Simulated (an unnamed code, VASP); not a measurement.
**One calculation of Ba, two programs**

INCAR

```
SYSTEM = Ba
PREC = Accurate
ENCUT = 600
EDIFF = 1E-6
ISMEAR = 0
SIGMA = 0.1
LREAL = .FALSE.
LASPH = .TRUE.
NELM = 60
ALGO = Normal
ISIF = 3
LWAVE = .FALSE.
LCHARG = .FALSE.
GGA = PE
IBRION = 2
NSW = 90
EDIFFG = -0.04
```

KPOINTS

```
Automatic mesh
0
G
  4 4 2
  0 0 0
```

The input POSCAR:

```
Ba
1.0
    2.4846289400     -3.4418204400      0.0000000000
    2.4846289400      3.4418204400      0.0000000000
    0.0000000000      0.0000000000      8.5098837900
Ba
4
Direct
    0.2030634900      0.7969365100      0.2957761700
    0.7969365100      0.2030634900      0.2957761700
    0.2030634900      0.7969365100      0.7042238300
    0.7969365100      0.2030634900      0.7042238300
```

Input for the unnamed code:

```yaml
crystal:
  lattice:
    - [2.48462894, -3.44182044, 0.0]
    - [2.48462894, 3.44182044, 0.0]
    - [0.0, 0.0, 8.50988379]
  atoms:
    - { symbol: Ba, position: [0.20306349, 0.79693651, 0.29577617] }
    - { symbol: Ba, position: [0.79693651, 0.20306349, 0.29577617] }
    - { symbol: Ba, position: [0.20306349, 0.79693651, 0.70422383] }
    - { symbol: Ba, position: [0.79693651, 0.20306349, 0.70422383] }
basis:
  ecutwfc: 420
kpoints:
  mp_grid: { grid: [4, 4, 2] }
hamiltonian:
  xc: pbe
scf:
  occupations: { method: gaussian, width: 0.1 }
  lower_state_search: "off"
output:
  forces: true
  stress: true
  eigenvalues: true
relax:
  adjacent_minimum: "off"
  f_tol: 0.04
  max_steps: 70
  cell: { stress_tol: 0.4 }
```

Alike in both runs: task relaxation of cell and atoms; functional PBE; k mesh 4 × 4 × 2; occupations gaussian, width 0.1 eV; no spin polarisation.

```csv
,VASP,unnamed code
version,VASP 6.6.1,unnamed code
potentials or method,"VASP PAW PBE potentials, release 64 (Ba_sv), cutoff 600 eV","scalar-relativistic, plane waves, PAW"
valence electrons in the cell,40,40
```

VASP gave:

```
gap on the k mesh at the Fermi level, each at its own relaxed structure (eV) : none
relaxed volume (Å³/atom)                                                     : 61.07
relaxed length of the cell vector where the two differ most in proportion (Å)              : 7.897
```

Question: Which values does the unnamed code return?

Answer: gap on the k mesh at the Fermi level, each at its own relaxed structure (eV): none; relaxed volume (Å³/atom): 59.38; relaxed length of the cell vector where the two differ most in proportion (Å): 7.807.

A gap of «none» marks a metal or a gap that the smearing closes.

The k mesh is coarse, so the values compare programs but aren't converged. Neither program's run includes spin-orbit coupling. Noted on VASP's run: the volume moved by over 15 %.

Run times:

- unnamed code: 62 s of wall time on 1 thread of an Arm Neoverse V2, started by `dft run input.yaml --threads 1 --pin off --max-ram 2560MiB --backend cpu --events-out ev --progress --plain --runs-dir out`.

Each run was timed once on a shared host, so it is rough. The unnamed code's time covers its whole relaxation, of 16 steps. The unnamed code was a development build.
